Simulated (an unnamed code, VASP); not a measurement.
**One calculation of Ti3Al4Ni, two programs**

```xyz
8
Lattice="5.8355 0.0000 0.0000 0.0000 5.8355 0.0000 0.0000 0.0000 3.5920" Properties=species:S:1:pos:R:3 pbc="T T T"
Ti    0.0000    0.0000    1.7960
Ti    0.0000    2.9178    1.7960
Ti    2.9178    0.0000    1.7960
Al    4.2630    4.2630    0.0000
Al    4.2630    1.5725    0.0000
Al    1.5725    4.2630    0.0000
Al    1.5725    1.5725    0.0000
Ni    2.9178    2.9178    1.7960
```

Alike in both runs: functional PBE; k mesh 4 × 4 × 6; occupations gaussian, width 0.1 eV; no spin polarisation.

The unnamed code relaxed the structure, and its values are those at the end. VASP's run is a single point on that final structure, the one shown.

|  | VASP | unnamed code |
| --- | --- | --- |
| version | VASP 6.6.1 | unnamed code |
| potentials or method | VASP PAW PBE potentials, release 64 (Ti_sv, Al, Ni) | scalar-relativistic, plane waves, PAW |
| plane-wave cutoff (eV) | 550 | 420 |
| valence electrons in the cell | 58 | 66 |

```csv
,VASP,unnamed code,unnamed code less VASP
gap on the k mesh at the Fermi level (eV),none,none,-
pressure (GPa),0.3,0.3,0.00
rms of the force components (eV/Å),0.014,0.011,-0.0028
```

A gap of «none» marks a metal or a gap that the smearing closes. VASP's potentials hold 58 valence electrons a cell and the unnamed code's 66, so a difference there can come from the potentials and not from the codes.

How long it took:

- unnamed code: 19 s of wall time on 1 thread of an Arm Neoverse V2, started by `dft run input.yaml --threads 1 --pin off --max-ram 2560MiB --backend cpu --events-out ev --progress --plain --runs-dir out`.

Each time is that of a single run on a host shared with other jobs, which can slow it. The unnamed code's time covers its whole relaxation, of 2 steps. The unnamed code was a development build.
